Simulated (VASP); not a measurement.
# InSb2As3 (P4/mmm) in VASP: further runs

The runs below take InSb2As3 through single point, relaxation of cell and atoms, with PBE.

Program: VASP 6.6.1. These are calculated values, not measurements. Logs are shortened: lines on timing, memory, paths and dates and some standing lists are left out, and cuts for length are marked.

### Step 1. The cell of the first run

The structure is tetragonal, space group P4/mmm (No. 123). Conventional cell: a = 3.962 Å, b = 3.962 Å, c = 10.596 Å, α = 90.00°, β = 90.00°, γ = 90.00°. In (site symmetry 4/mmm) has 4 As at 2.80 Å and 2 Sb at 3.05 Å within 3.7 Å. Sb (site symmetry 4mm) has 8 As at 3.00 to 4.14 Å and 1 In at 3.05 Å and 4 Sb at 3.96 Å within 4.2 Å. Within 3.7 Å of As (site symmetry mmm) lie 4 As at 2.80 Å and 4 Sb at 3.00 Å. As (site symmetry 4/mmm) has 4 In at 2.80 Å within 3.7 Å.

The cell was generated, and may not be a known phase.

### Step 2. Single point, PBE

INCAR reads:

```
SYSTEM = InSb2As3
PREC = Accurate ; ENCUT = 520
EDIFF = 1E-6 ; ISMEAR = 0
SIGMA = 0.1 ; LREAL = .FALSE.
LASPH = .TRUE. ; NELM = 60
ALGO = Normal ; ISIF = 2
LWAVE = .FALSE. ; LCHARG = .TRUE.
GGA = PE ; LELF = .TRUE.
LVHAR = .TRUE. ; NBANDS = 28
```

KPOINTS reads:

```
Automatic mesh
0
G
  10 10 4
  0 0 0
```

POSCAR reads:

```
InSb2As3
1.0
    3.9620334190      0.0000000000      0.0000000000
    0.0000000000      3.9620334190      0.0000000000
    0.0000000000      0.0000000000     10.5956414039
In Sb As
1 2 3
Direct
    0.0000000000      0.0000000000      0.0000000000
    0.0000000000      0.0000000000      0.2873909978
    0.0000000000      0.0000000000      0.7126090022
    0.5000000000      0.0000000000      0.5000000000
    0.0000000000      0.5000000000      0.5000000000
    0.5000000000      0.5000000000      0.0000000000
```

Potentials or basis: VASP PAW PBE potentials, release 64 (In_d, Sb, As).

Run with:

```bash
$ cat potpaw_PBE.64/In_d/POTCAR potpaw_PBE.64/Sb/POTCAR potpaw_PBE.64/As/POTCAR > POTCAR
$ mpirun -np 1 vasp_std > vasp.out
```

OUTCAR:

```text
SYSTEM = InSb2As3
   PREC = Accurate
   ENCUT = 520
   EDIFF = 1E-6
   ISMEAR = 0
   LREAL = .FALSE.
   LASPH = .TRUE.
   NELM = 60
   ISIF = 2
   GGA = PE

 ion  position               nearest neighbor table
   1  0.000  0.000  0.000-   6 2.80   6 2.80   6 2.80   6 2.80   2 3.05   3 3.05
   2  0.000  0.000  0.287-   4 3.00   5 3.00   5 3.00   4 3.00   1 3.05
   3  0.000  0.000  0.713-   4 3.00   5 3.00   5 3.00   4 3.00   1 3.05
   4  0.500  0.000  0.500-   5 2.80   5 2.80   5 2.80   5 2.80   2 3.00   3 3.00   2 3.00   3 3.00

   5  0.000  0.500  0.500-   4 2.80   4 2.80   4 2.80   4 2.80   3 3.00   3 3.00   2 3.00   2 3.00

   6  0.500  0.500  0.000-   1 2.80   1 2.80   1 2.80   1 2.80

  LATTYP: Found a simple tetragonal cell.
 ALAT       =     3.9620334190
 C/A-ratio  =     2.6742937990

  Lattice vectors:

 A1 = (   3.9620334190,   0.0000000000,   0.0000000000)
 A2 = (   0.0000000000,   3.9620334190,   0.0000000000)
 A3 = (   0.0000000000,   0.0000000000,  10.5956414039)

Analysis of symmetry for initial positions (statically):
=====================================================================
 Subroutine PRICEL returns:
 Original cell was already a primitive cell.

 Routine SETGRP: Setting up the symmetry group for a
 simple tetragonal supercell.

 Subroutine GETGRP returns: Found 16 space group operations
 (whereof 16 operations were pure point group operations)
 out of a pool of 16 trial point group operations.

The static configuration has the point symmetry D_4h.

Analysis of symmetry for dynamics (positions and initial velocities):
=====================================================================
 Subroutine PRICEL returns:
 Original cell was already a primitive cell.

 Routine SETGRP: Setting up the symmetry group for a
 simple tetragonal supercell.

 Subroutine GETGRP returns: Found 16 space group operations
 (whereof 16 operations were pure point group operations)
 out of a pool of 16 trial point group operations.

The dynamic configuration has the point symmetry D_4h.

 Subroutine INISYM returns: Found 16 space group operations
 (whereof 16 operations are pure point group operations),
 and found     1 'primitive' translations

----------------------------------------------------------------------------------------

                                     Primitive cell

  volume of cell :     166.3273

  direct lattice vectors                    reciprocal lattice vectors
     3.962033419  0.000000000  0.000000000     0.252395650  0.000000000  0.000000000
     0.000000000  3.962033419  0.000000000     0.000000000  0.252395650  0.000000000
     0.000000000  0.000000000 10.595641404     0.000000000  0.000000000  0.094378430

  length of vectors
     3.962033419  3.962033419 10.595641404     0.252395650  0.252395650  0.094378430

  position of ions in fractional coordinates (direct lattice)
     0.000000000  0.000000000  0.000000000
     0.000000000  0.000000000  0.287390998
     0.000000000  0.000000000  0.712609002
     0.500000000  0.000000000  0.500000000
     0.000000000  0.500000000  0.500000000
     0.500000000  0.500000000  0.000000000

  ion indices of the primitive-cell ions
   primitive index   ion index
                 1           1
                 2           2
                 3           3
                 4           4
                 5           5
                 6           6

----------------------------------------------------------------------------------------

 KPOINTS: Automatic mesh

Automatic generation of k-mesh.
 Grid dimensions read from file:
 generate k-points for:   10   10    4

 Generating k-lattice:

  Cartesian coordinates                     Fractional coordinates (reciprocal lattice)
     0.025239565  0.000000000  0.000000000     0.100000000  0.000000000  0.000000000
     0.000000000  0.025239565  0.000000000     0.000000000  0.100000000  0.000000000
     0.000000000  0.000000000  0.023594607     0.000000000  0.000000000  0.250000000

  Length of vectors
     0.025239565  0.025239565  0.023594607

  Shift w.r.t. Gamma in fractional coordinates (k-lattice)
     0.000000000  0.000000000  0.000000000

 Subroutine IBZKPT returns following result:
 ===========================================

 Found     63 irreducible k-points:

 Following reciprocal coordinates:
            Coordinates               Weight
  0.000000  0.000000  0.000000      1.000000
  0.100000  0.000000  0.000000      4.000000
  0.200000  0.000000  0.000000      4.000000
  0.300000  0.000000  0.000000      4.000000
  0.400000  0.000000  0.000000      4.000000
  0.500000  0.000000  0.000000      2.000000
[... 16 lines left out ...]
  0.100000  0.000000  0.250000      8.000000
  0.200000  0.000000  0.250000      8.000000
 [... further k-points ...]
   k-points           NKPTS =     63   k-points in BZ     NKDIM =     63   number of bands    NBANDS=     28
   number of dos      NEDOS =    301   number of ions     NIONS =      6
   total plane-waves  NPLWV =  72000
   dimension x,y,z NGX =    30 NGY =   30 NGZ =   80
   dimension x,y,z NGXF=    60 NGYF=   60 NGZF=  160
   ions per type =               1   2   3
   NGX,Y,Z   is equivalent  to a cutoff of  12.59, 12.59, 12.55 a.u.
   NGXF,Y,Z  is equivalent  to a cutoff of  25.18, 25.18, 25.10 a.u.
 SYSTEM =  InSb2As3
   PREC   = accura    normal or accurate (medium, high low for compatibility)
   ISTART =      0    job   : 0-new  1-cont  2-samecut
   ICHARG =      2    charge: 1-file 2-atom 10-const
   ISPIN  =      1    spin polarized calculation?
   LNONCOLLINEAR =      F non collinear calculations
   LSORBIT =      F    spin-orbit coupling
   LASPH  =      T    aspherical Exc in radial PAW
   ENCUT  =  520.0 eV  38.22 Ry    6.18 a.u.   7.37  7.37 19.70*2*pi/ulx,y,z
   NELM   =     60;   NELMIN=  2; NELMDL= -5     # of ELM steps
   EDIFF  = 0.1E-05   stopping-criterion for ELM
   LREAL  =      F    real-space projection
   EDIFFG = 0.1E-04   stopping-criterion for IOM
   NSW    =      0    number of steps for IOM
   IBRION =     -1    ionic relax: 0-MD 1-quasi-New 2-CG
   NFREE  =      0    steps in history (QN), initial steepest desc. (CG)
   ISIF   =      2    stress and relaxation
   ISYM   =      2    0-nonsym 1-usesym 2-fastsym
   POTIM  = 0.5000    time-step for ionic-motion
   TEBEG  =    0.0;   TEEND  =   0.0 temperature during run
   PSTRESS=    0.0 pullay stress
   NELECT =      38.0000    total number of electrons
   NUPDOWN=      -1.0000    fix difference up-down
   EMIN   =  10.00;   EMAX   =-10.00  energy-range for DOS
   EFERMI =   0.00;   METHOD = LEGACY
   ISMEAR =     0;   SIGMA  =   0.10  broadening in eV -4-tet -1-fermi 0-gaus
   EFERMI_NEDOS =   21; number of points for ismear=-14 and -15
   IALGO  =     38    algorithm
   IMIX   =      4    mixing-type and parameters
     AMIX     =   0.40;   BMIX     =  1.00
     AMIX_MAG =   1.60;   BMIX_MAG =  1.00
  volume/ion in A,a.u.               =      27.72       187.07
  Fermi-wavevector in a.u.,A,eV,Ry     =   1.000802  1.891242 13.627660  1.001605
  Thomas-Fermi vector in A             =   2.133182
   LORBIT       =      0    0 simple, 1 ext, 2 COOP (PROOUT), +10 PAW based schemes
   GGA     = PE    functional components
   LHFCALC =     F    Hartree Fock is set to
   AEXX    =    0.0000 exact exchange contribution
   IVDW    =     0    specifies the selected vdW correction
   LEPSILON=     F    determine dielectric tensor
   LRPA    =     F    only Hartree local field effects (RPA)
 non-spin polarized calculation
 Gauss-broadening in eV      SIGMA  =   0.10
  energy-cutoff  :      520.00
  volume of cell :      166.33
 maximum number of plane-waves:      4559
 NGX is ok and might be reduce to    30

 number of electron      38.0000018 magnetization

 Free energy of the ion-electron system (eV)
  ---------------------------------------------------
  ext. energy  EPLUGINS =         0.00000000
  ---------------------------------------------------
  free energy    TOTEN  =       -22.73075105 eV

  energy without entropy =      -22.71346728  energy(sigma->0) =      -22.72210916

 E-fermi :   5.1101     XC(G=0):  -9.3757

 val. band max:        5.1067282827   @ k =   0.3000   0.2000   0.0000
 cond. band min:       5.1501611428   @ k =   0.4000   0.2000   0.2500
 fundamental gap:      0.0434328600
 Fermi energy:         5.1100517194

 k-point     1 :       0.0000    0.0000    0.0000
  band No.  band energies     occupation
      1      -9.4349      2.00000
      2      -9.2425      2.00000
      3      -9.2236      2.00000
      4      -9.2077      2.00000
      5      -9.2077      2.00000
      6      -8.9065      2.00000
[... 20 lines left out ...]
     27       9.2907      0.00000
     28       9.8859      0.00000

 k-point     2 :       0.1000    0.0000    0.0000
  band No.  band energies     occupation
      1      -9.4256      2.00000
      2      -9.2371      2.00000
      3      -9.2301      2.00000
      4      -9.2107      2.00000
      5      -9.2074      2.00000
      6      -8.8204      2.00000
[... 20 lines left out ...]
     27       9.1005      0.00000
     28      10.1680      0.00000

 k-point     3 :       0.2000    0.0000    0.0000
  band No.  band energies     occupation
      1      -9.4030      2.00000
      2      -9.2471      2.00000
      3      -9.2223      2.00000
      4      -9.2187      2.00000
      5      -9.2067      2.00000
      6      -8.5636      2.00000
[... 20 lines left out ...]
     27       9.6563      0.00000
     28      10.5988      0.00000

 k-point     4 :       0.3000    0.0000    0.0000
  band No.  band energies     occupation
      1      -9.3778      2.00000
      2      -9.2678      2.00000
      3      -9.2285      2.00000
      4      -9.2058      2.00000
      5      -9.2021      2.00000
      6      -8.1432      2.00000
[... 578 lines left out ...]
     27       9.2749      0.00000
     28      10.0183      0.00000

 k-point    23 :       0.1000    0.0000    0.2500
  band No.  band energies     occupation
      1      -9.4245      2.00000
      2      -9.2371      2.00000
      3      -9.2301      2.00000
      4      -9.2107      2.00000
      5      -9.2074      2.00000
      6      -8.8211      2.00000
[... 20 lines left out ...]
     27       8.8657      0.00000
     28      10.3273      0.00000

 k-point    24 :       0.2000    0.0000    0.2500
  band No.  band energies     occupation
      1      -9.4022      2.00000
      2      -9.2471      2.00000
      3      -9.2223      2.00000
      4      -9.2187      2.00000
      5      -9.2067      2.00000
      6      -8.5640      2.00000
[... 20 lines left out ...]
     27       9.2640      0.00000
     28      10.9882      0.00000

 [... further k-points ...]
[... 5 lines left out ...]
  --------------------------------------------------------------------------------------
  -------------------------------------------------------------------------------------
  Total        0.0414798      0.0414798     -0.0161679      0.0000000     -0.0000000     -0.0000000
  in kB        0.3995618      0.3995618     -0.1557397      0.0000000     -0.0000000     -0.0000000
  external PRESSURE =       0.2144613 kB  Pullay stress =       0.0000000 kB

 VOLUME and BASIS-vectors are now :
 -----------------------------------------------------------------------------
  energy-cutoff  :      520.00
  volume of cell :      166.33
      direct lattice vectors                 reciprocal lattice vectors
     3.962033419  0.000000000  0.000000000     0.252395650  0.000000000  0.000000000
     0.000000000  3.962033419  0.000000000     0.000000000  0.252395650  0.000000000
     0.000000000  0.000000000 10.595641404     0.000000000  0.000000000  0.094378430

 POSITION                                       TOTAL-FORCE (eV/Angst)
 -----------------------------------------------------------------------------------
      0.00000      0.00000      0.00000         0.000000      0.000000      0.000000
      0.00000      0.00000      3.04509         0.000000      0.000000     -0.001685
      0.00000      0.00000      7.55055         0.000000      0.000000      0.001685
      1.98102      0.00000      5.29782         0.000000      0.000000      0.000000
      0.00000      1.98102      5.29782         0.000000      0.000000      0.000000
      1.98102      1.98102      0.00000         0.000000      0.000000      0.000000
 -----------------------------------------------------------------------------------
    total drift:                                0.000000      0.000000      0.000000

  FREE ENERGIE OF THE ION-ELECTRON SYSTEM (eV)
  ---------------------------------------------------
  free  energy   TOTEN  =       -22.7307510476 eV

  energy  without entropy=      -22.7134672815  energy(sigma->0) =      -22.72210916
```

Run time: 6.9 min. Hardware: 1 thread of Intel Xeon 8259CL, shared host; peak memory 0.46 GiB.

What came out:

| Property | Result |
| --- | --- |
| Free energy | -22.7308 eV |
| Pressure | 0.0 GPa |
| Band gap on the k mesh | zero (bands 19 and 20 overlap by 1.65 eV) |

Caveat: spin-orbit coupling is left out, which moves the levels of the heavy elements.

(Continued in part 2 of 2.)

The gap in the log of VASP goes by the Fermi energy; the results here count the filled bands.